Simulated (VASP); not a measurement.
Ir, 1 atom in the cell. Symmetry: P6/mmm, No. 191, hexagonal system. Conventional cell: a = 2.619 Å, b = 2.619 Å, c = 2.448 Å, α = 90.00°, β = 90.00°, γ = 120.00°. Within 3.2 Å of Ir (site symmetry 6/mmm) lie 8 Ir at 2.45 to 2.62 Å. This isn't the form of Ir at room conditions, which is fcc.

* Program: VASP 6.6.1
* Task: single point
* Functional: r2SCAN
* Potentials or basis: VASP PAW PBE potentials, release 64 (Ir)
* Cutoff: 520 eV
* k mesh: 9 × 9 × 8
* Occupations: gaussian, width 0.1 eV
* Spin: no spin polarisation
* Dipole correction: no
* Further INCAR settings: ALGO = Normal; EDIFF = 1e-06; NBANDS = 10

Potentials or basis: VASP PAW PBE potentials, release 64 (Ir).

Run with:

```console
$ cat potpaw_PBE.64/Ir/POTCAR > POTCAR
$ cp INCAR.step1 INCAR
$ mpirun -np 1 vasp_std > vasp.out
$ cp INCAR.step2 INCAR
$ mpirun -np 1 vasp_std > vasp.out
```

Hardware: 1 thread of AMD EPYC 7R13, on a shared host.

Task: How long does it take, and how much memory?

Result: Run time: 31 s on 1 thread of AMD EPYC 7R13, with other jobs on the host, peak memory 0.13 GiB. Counts: k points 60.
